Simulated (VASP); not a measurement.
A run of VASP 6.6.1:

Contents of INCAR:

```
PREC = Accurate
ENCUT = 520
EDIFF = 1E-7
ISMEAR = 0
SIGMA = 0.05
LREAL = False
LASPH = True
NELM = 60
ALGO = Normal
ISIF = 2
LWAVE = False
LCHARG = False
GGA = PS
NBANDS = 20
```

Contents of KPOINTS:

```
regular mesh
0
Gamma
  12 12 2
```

The input POSCAR:

```
WSe2
1.0
    3.3179375931      0.0000000000      0.0000000000
   -1.6589687966      2.8303169701      0.0000000000
    0.0000000000      0.0000000000     16.6581424200
W Se
1 2
Direct
    0.0000000000      0.0000000000      0.0000000000
    0.3333333333      0.6666666667      0.0997865200
    0.3333333333      0.6666666667      0.9002134800
```

Potentials or basis: VASP PAW PBE potentials, release 64 (W_sv, Se).

The run is started by

```bash
$ cat potpaw_PBE.64/W_sv/POTCAR potpaw_PBE.64/Se/POTCAR > POTCAR
$ mpirun -np 1 vasp_std > vasp.out
```

Hardware: 1 thread of AMD EPYC 9R45 96-Core Processor (Zen 5) (shared host).

**Question.** Estimate the wall time of this run.

**Answer.** It took 3 min on 1 thread of AMD EPYC 9R45 96-Core Processor (Zen 5), with other jobs on the host, peak memory 0.42 GiB. Counts: scf iterations 22, k points 86.
